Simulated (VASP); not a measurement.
A run of VASP 6.6.1 is set up as follows.

Contents of POSCAR:

```
Ta
1.0
   -1.6916780000      1.6916780000      1.6916780000
    1.6916780000     -1.6916780000      1.6916780000
    1.6916780000      1.6916780000     -1.6916780000
Ta
1
Direct
    0.0000000000      0.0000000000      0.0000000000
```

Contents of INCAR.step1:

```
ALGO = Normal
EDIFF = 1E-5
ENCUT = 550
GGA = PE
GGA_COMPAT = False
ISMEAR = -1
ISYM = 0
LASPH = True
LCHARG = False
LREAL = False
LWAVE = True
NBANDS = 12
NELM = 120
PREC = Accurate
SIGMA = 0.1
```

INCAR.step2

```
ALGO = Normal
EDIFF = 1E-6
ENCUT = 550
GGA_COMPAT = False
ISIF = 2
ISMEAR = -1
ISTART = 1
ISYM = 0
LASPH = True
LCHARG = False
LMIXTAU = True
LREAL = False
LWAVE = False
METAGGA = R2SCAN
NBANDS = 12
NELM = 120
PREC = Accurate
SIGMA = 0.1
```

The input KPOINTS:

```
k-points
0
Gamma
  7 7 7
```

Potentials or basis: VASP PAW PBE potentials, release 64 (Ta_pv).

Command:

```bash
$ cat potpaw_PBE.64/Ta_pv/POTCAR > POTCAR
$ cp INCAR.step1 INCAR
$ mpirun -np 1 vasp_std > vasp.out
$ cp INCAR.step2 INCAR
$ mpirun -np 1 vasp_std > vasp.out
```

(1) Predict the pressure.

(2) Predict the band gap on the k mesh.

Results:

(1) -12.8 GPa.

(2) zero (an odd number of electrons rules out a gap without spin polarisation).

Caveat: the k points lie up to 0.38 Å⁻¹ apart, too coarse for converged energies and pressures of a metal; the PAW data sets were made with another functional, which shifts forces and pressure a little; spin-orbit coupling is left out, which moves the levels of the heavy elements.

Cost: the r2SCAN single point behind this took 72 s of wall time on one MPI rank of Intel Xeon 8481C. The host was shared with other jobs, which can slow a run.
